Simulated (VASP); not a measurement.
# GaN (P6_3mc) in VASP: G0W0 quasiparticle levels with r2SCAN

Aim: the G0W0 quasiparticle levels of GaN with r2SCAN.

Program: VASP 6.6.1. These are calculated values, not measurements. Logs are shortened: lines on timing, memory, paths and dates and some standing lists are left out, and cuts for length are marked.

### Step 1. The cell of the first run

It takes space group P6_3mc (No. 186, hexagonal). The conventional cell has a = 3.183 Å, b = 3.183 Å, c = 5.184 Å, α = 90.00°, β = 90.00°, γ = 120.00°. Ga (site symmetry 3m) has 4 N at 1.95 Å within 2.6 Å. N (site symmetry 3m) has 4 Ga at 1.95 Å within 2.6 Å.

### Step 2. G0W0 quasiparticle levels, r2SCAN

File POSCAR:

```
GaN
1.0
    3.1831495813      0.0000000000      0.0000000000
   -1.5915747906      2.7566884014      0.0000000000
    0.0000000000      0.0000000000      5.1836255286
Ga N
2 2
Direct
    0.3333333333      0.6666666667     -0.0008868509
    0.6666666667      0.3333333333      0.4991131491
    0.3333333333      0.6666666667      0.3758868509
    0.6666666667      0.3333333333      0.8758868509
```

File INCAR.step1:

```
PREC = Accurate ; ENCUT = 500
EDIFF = 1E-8 ; ISMEAR = 0
SIGMA = 0.01 ; LREAL = F
LASPH = T ; NELM = 60
ALGO = Normal ; LWAVE = T
LCHARG = F ; METAGGA = R2SCAN
LMIXTAU = T
```

File INCAR.step2:

```
PREC = Accurate ; ENCUT = 500
EDIFF = 1E-8 ; ISMEAR = 0
SIGMA = 0.01 ; LREAL = F
LASPH = T ; NELM = 1
ALGO = Exact ; LWAVE = T
LCHARG = F ; METAGGA = R2SCAN
LMIXTAU = T ; NBANDS = 48
LOPTICS = T ; ISTART = 1
```

File INCAR.step3:

```
PREC = Accurate ; ENCUT = 500
EDIFF = 1E-8 ; ISMEAR = 0
SIGMA = 0.01 ; LREAL = F
LASPH = T ; ALGO = EVGW0
LWAVE = F ; LCHARG = F
METAGGA = R2SCAN ; LMIXTAU = T
NELMGW = 1 ; NBANDS = 48
ENCUTGW = 60 ; NOMEGA = 48
PRECFOCK = Fast ; ISTART = 1
NBANDSGW = 26
```

File KPOINTS:

```
Automatic mesh
0
Gamma
  6 6 2
```

Potentials or basis: VASP PAW PBE potentials, release 64 (Ga_d_GW, N_GW).

Command:

```
cat potpaw_PBE.64/Ga_d_GW/POTCAR potpaw_PBE.64/N_GW/POTCAR > POTCAR
cp INCAR.step1 INCAR
mpirun -np 1 vasp_std > vasp.out
cp INCAR.step2 INCAR
mpirun -np 1 vasp_std > vasp.out
cp INCAR.step3 INCAR
mpirun -np 1 vasp_std > vasp.out
```

OUTCAR:

```text
PREC = Accurate
   ENCUT = 500
   EDIFF = 1E-8
   ISMEAR = 0
   LREAL = F
   LASPH = T
   METAGGA = R2SCAN
   NELMGW = 1
   ENCUTGW = 60
   PRECFOCK = Fast
   ISTART = 1

 ion  position               nearest neighbor table
   1  0.333  0.667  0.999-   4 1.95   4 1.95   4 1.95   3 1.95
   2  0.667  0.333  0.499-   3 1.95   3 1.95   3 1.95   4 1.95
   3  0.333  0.667  0.376-   2 1.95   2 1.95   2 1.95   1 1.95
   4  0.667  0.333  0.876-   1 1.95   1 1.95   1 1.95   2 1.95

  LATTYP: Found a hexagonal cell.
 ALAT       =     3.1831495813
 C/A-ratio  =     1.6284580401

  Lattice vectors:

 A1 = (   3.1831495813,   0.0000000000,   0.0000000000)
 A2 = (  -1.5915747906,   2.7566884014,   0.0000000000)
 A3 = (   0.0000000000,   0.0000000000,   5.1836255286)

Analysis of symmetry for initial positions (statically):
=====================================================================
 Subroutine PRICEL returns:
 Original cell was already a primitive cell.

 Routine SETGRP: Setting up the symmetry group for a
 hexagonal supercell.

 Subroutine GETGRP returns: Found 12 space group operations
 (whereof  6 operations were pure point group operations)
 out of a pool of 24 trial point group operations.

The static configuration has the point symmetry C_3v.
 The point group associated with its full space group is C_6v.

Analysis of symmetry for dynamics (positions and initial velocities):
=====================================================================
 Subroutine PRICEL returns:
 Original cell was already a primitive cell.

 Routine SETGRP: Setting up the symmetry group for a
 hexagonal supercell.

 Subroutine GETGRP returns: Found 12 space group operations
 (whereof  6 operations were pure point group operations)
 out of a pool of 24 trial point group operations.

The dynamic configuration has the point symmetry C_3v.
 The point group associated with its full space group is C_6v.

 Subroutine INISYM returns: Found 12 space group operations
 (whereof  6 operations are pure point group operations),
 and found     1 'primitive' translations

----------------------------------------------------------------------------------------

                                     Primitive cell

  volume of cell :      45.4861

  direct lattice vectors                    reciprocal lattice vectors
     3.183149581  0.000000000  0.000000000     0.314154260  0.181377046  0.000000000
    -1.591574791  2.756688401  0.000000000     0.000000000  0.362754093  0.000000000
     0.000000000  0.000000000  5.183625529     0.000000000  0.000000000  0.192915170

  length of vectors
     3.183149581  3.183149581  5.183625529     0.362754093  0.362754093  0.192915170

  position of ions in fractional coordinates (direct lattice)
     0.333333333  0.666666667  0.999113149
     0.666666667  0.333333333  0.499113149
     0.333333333  0.666666667  0.375886851
     0.666666667  0.333333333  0.875886851

  ion indices of the primitive-cell ions
   primitive index   ion index
                 1           1
                 2           2
                 3           3
                 4           4

----------------------------------------------------------------------------------------

 KPOINTS: Automatic mesh

Automatic generation of k-mesh.
 Grid dimensions read from file:
 generate k-points for:    6    6    2

 Generating k-lattice:

  Cartesian coordinates                     Fractional coordinates (reciprocal lattice)
     0.052359043  0.030229508  0.000000000     0.166666667  0.000000000  0.000000000
     0.000000000  0.060459015  0.000000000     0.000000000  0.166666667  0.000000000
     0.000000000  0.000000000  0.096457585     0.000000000  0.000000000  0.500000000

  Length of vectors
     0.060459015  0.060459015  0.096457585

  Shift w.r.t. Gamma in fractional coordinates (k-lattice)
     0.000000000  0.000000000  0.000000000

 Subroutine IBZKPT returns following result:
 ===========================================

 Found     14 irreducible k-points:

 Following reciprocal coordinates:
            Coordinates               Weight
  0.000000  0.000000  0.000000      1.000000
  0.166667 -0.000000  0.000000      6.000000
  0.333333 -0.000000  0.000000      6.000000
  0.500000 -0.000000  0.000000      3.000000
  0.166667  0.166667  0.000000      6.000000
  0.333333  0.166667  0.000000     12.000000
  0.333333  0.333333  0.000000      2.000000
  0.000000  0.000000  0.500000      1.000000
  0.166667 -0.000000  0.500000      6.000000
  0.333333 -0.000000  0.500000      6.000000
  0.500000 -0.000000  0.500000      3.000000
  0.166667  0.166667  0.500000      6.000000
  0.333333  0.166667  0.500000     12.000000
  0.333333  0.333333  0.500000      2.000000
   k-points           NKPTS =     14   k-points in BZ     NKDIM =     72   number of bands    NBANDS=     48
   number of dos      NEDOS =    301   number of ions     NIONS =      4
   total plane-waves  NPLWV =  23040
   dimension x,y,z NGX =    24 NGY =   24 NGZ =   40
   dimension x,y,z NGXF=    48 NGYF=   48 NGZF=   80
   ions per type =               2   2
   NGX,Y,Z   is equivalent  to a cutoff of  12.53, 12.53, 12.83 a.u.
   NGXF,Y,Z  is equivalent  to a cutoff of  25.07, 25.07, 25.66 a.u.
 SYSTEM =  unknown system
   PREC   = accura    normal or accurate (medium, high low for compatibility)
   ISTART =      1    job   : 0-new  1-cont  2-samecut
   ICHARG =      0    charge: 1-file 2-atom 10-const
   ISPIN  =      1    spin polarized calculation?
   LNONCOLLINEAR =      F non collinear calculations
   LSORBIT =      F    spin-orbit coupling
   LASPH  =      T    aspherical Exc in radial PAW
   ENCUT  =  500.0 eV  36.75 Ry    6.06 a.u.   5.80  5.80  9.45*2*pi/ulx,y,z
   NELM   =     60;   NELMIN=  2; NELMDL=  0     # of ELM steps
   EDIFF  = 0.1E-07   stopping-criterion for ELM
   LREAL  =      F    real-space projection
   EDIFFG = 0.1E-06   stopping-criterion for IOM
   NSW    =      0    number of steps for IOM
   IBRION =     -1    ionic relax: 0-MD 1-quasi-New 2-CG
   NFREE  =      0    steps in history (QN), initial steepest desc. (CG)
   ISIF   =      0    stress and relaxation
   ISYM   =      3    0-nonsym 1-usesym 2-fastsym
   POTIM  = 0.5000    time-step for ionic-motion
   TEBEG  =    0.0;   TEEND  =   0.0 temperature during run
   PSTRESS=    0.0 pullay stress
   NELECT =      36.0000    total number of electrons
   NUPDOWN=      -1.0000    fix difference up-down
   EMIN   =  10.00;   EMAX   =-10.00  energy-range for DOS
   EFERMI =   0.00;   METHOD = LEGACY
   ISMEAR =     0;   SIGMA  =   0.01  broadening in eV -4-tet -1-fermi 0-gaus
   EFERMI_NEDOS =   21; number of points for ismear=-14 and -15
   IALGO  =     38    algorithm
   IMIX   =      4    mixing-type and parameters
     AMIX     =   0.40;   BMIX     =  1.00
     AMIX_MAG =   1.60;   BMIX_MAG =  1.00
  volume/ion in A,a.u.               =      11.37        76.74
  Fermi-wavevector in a.u.,A,eV,Ry     =   1.514315  2.861640 31.200198  2.293150
  Thomas-Fermi vector in A             =   2.623989
   LORBIT       =      0    0 simple, 1 ext, 2 COOP (PROOUT), +10 PAW based schemes
   METAGGA = R2SCAN    functional components
   LHFCALC =     T    Hartree Fock is set to
   PRECFOCK=fast      Normal, Fast or Accurate (Low or Medium for compatibility)
   ENCUT4O =  -1.0   cutoff for four orbital integrals eV
   NKREDX  =     1    reduce k-point grid by
   NKREDY  =     1    reduce k-point grid by
   NKREDZ  =     1    reduce k-point grid by
   AEXX    =    1.0000 exact exchange contribution
   HFSCREEN=    0.0000 screening length (either q_TF or 0.3 A-1)
   HFSCREENC=   0.0000 screening length for correlation (either q_TF or 0.3 A-1)
   ENCUTFOCK=  -1.0 apply spherical cutoff to Coloumb kernel
   IVDW    =     0    specifies the selected vdW correction
   LEPSILON=     F    determine dielectric tensor
   LRPA    =     F    only Hartree local field effects (RPA)
   LRPAFORCE           =     F    calculate RPA forces
   ENCUTGW             =  60.0    cutoff for response function in eV
   ENCUTGWSOFT         =  48.0    soft cutoff for Coulomb kernel in GW response function in eV
   ENCUTLF             =  -1.0    cutoff for local field effects
   NELMGW              =     1    number of iterations in solving QP/BSE equation
   NELMHF              =     1    number of iterations in the inner HF iteration
   NKREDLFX            =     1    NKREDLFY  =   1   NKREDLFZ  =   1
 non-spin polarized calculation
 Gauss-broadening in eV      SIGMA  =   0.01
  energy-cutoff  :      500.00
  volume of cell :       45.49
 maximum number of plane-waves:      1182
 NGX is ok and might be reduce to    24
  NGX = 14; NGY = 14; NGZ = 24
   NGX = 11   NGY = 11   NGZ = 19
 maximum number of plane-waves:        54
 NGX is ok and might be reduce to    10

 QP shifts <psi_nk| G(iteration)W_0 |psi_nk>: iteration 1
 for sc-GW calculations column KS-energies equals QP-energies in previous step
 and V_xc(KS)=  KS-energies - (<T + V_ion + V_H > + <T+V_H+V_ion>^1  + <V_x>^1)

 k-point   1 :       0.0000    0.0000    0.0000
  band No.  KS-energies  QP-energies   sigma(KS)   V_xc(KS)     V^pw_x(r,r')   Z            occupation Imag(sigma)

      1     -11.8858     -12.1233     -16.4872     -16.1416     -24.8219       0.6873       2.0000       1.1692
      2     -10.9055     -12.0855     -20.6704     -19.0036     -28.8589       0.7079       2.0000       0.7950
      3      -8.9513     -12.6124     -27.4368     -22.5133     -34.9182       0.7436       2.0000       0.2447
      4      -8.9352     -12.5862     -27.4356     -22.5251     -34.9104       0.7435       2.0000       0.2447
      5      -8.9352     -12.5862     -27.4356     -22.5251     -34.9104       0.7435       2.0000       0.2447
      6      -8.8670     -12.5670     -27.5501     -22.5896     -34.9982       0.7459       2.0000       0.2354
[... 18 lines left out ...]
     25      17.4023      18.7470      -9.9263     -11.6189      -5.5450       0.7945       0.0000      -0.1755
     26      17.4023      18.7470      -9.9263     -11.6189      -5.5450       0.7945       0.0000      -0.1755

 k-point   2 :       0.1667   -0.0000    0.0000
  band No.  KS-energies  QP-energies   sigma(KS)   V_xc(KS)     V^pw_x(r,r')   Z            occupation Imag(sigma)

      1     -11.6298     -11.9490     -17.0149     -16.5574     -25.3191       0.6977       2.0000       1.1280
      2     -10.8360     -12.1192     -21.0629     -19.2603     -29.2422       0.7119       2.0000       0.7657
      3      -8.9197     -12.5910     -27.4559     -22.5283     -34.9314       0.7450       2.0000       0.2440
      4      -8.8987     -12.5704     -27.4961     -22.5678     -34.9671       0.7450       2.0000       0.2430
      5      -8.8493     -12.4787     -27.2408     -22.3812     -34.6845       0.7468       2.0000       0.2532
      6      -8.8187     -12.4725     -27.3238     -22.4378     -34.7633       0.7478       2.0000       0.2510
[... 348 lines left out ...]
     25      18.1496      19.2845      -9.9315     -11.3709      -5.2585       0.7885       0.0000      -0.2384
     26      18.1496      19.2845      -9.9315     -11.3709      -5.2585       0.7885       0.0000      -0.2384

 k-point  14 :       0.3333    0.3333    0.5000
  band No.  KS-energies  QP-energies   sigma(KS)   V_xc(KS)     V^pw_x(r,r')   Z            occupation Imag(sigma)

      1     -10.7159     -12.1254     -21.5822     -19.6142     -29.7437       0.7162       2.0000       0.7297
      2     -10.7159     -12.1254     -21.5822     -19.6142     -29.7437       0.7162       2.0000       0.7297
      3      -8.7982     -12.5395     -27.5699     -22.5767     -35.0001       0.7493       2.0000       0.2300
      4      -8.7982     -12.5395     -27.5699     -22.5767     -35.0001       0.7493       2.0000       0.2300
      5      -8.7830     -12.5294     -27.6388     -22.6292     -35.0674       0.7479       2.0000       0.2296
      6      -8.7830     -12.5294     -27.6388     -22.6292     -35.0674       0.7479       2.0000       0.2296
[... 18 lines left out ...]
     25      19.6696      20.4944      -9.1135     -10.1448      -4.5405       0.7997       0.0000      -0.2515
     26      19.6696      20.4944      -9.1135     -10.1448      -4.5405       0.7997       0.0000      -0.2515
```

Run time: 3.5 min. Hardware: 1 thread of Intel Xeon 6975P-C (Granite Rapids), shared host; peak memory 0.58 GiB.

Results:

| Property | Result |
| --- | --- |
| Quasiparticle gap | 3.21 eV |
| Least direct quasiparticle gap | 3.21 eV |
| Band gap of the starting levels on the mesh | 2.34 eV |
| Least direct gap of the starting levels on the mesh | 2.34 eV |

Caveat: the k points lie up to 0.61 Å⁻¹ apart; bands, screening cutoff and mesh are small and nothing is extrapolated, so the quasiparticle values aren't converged.
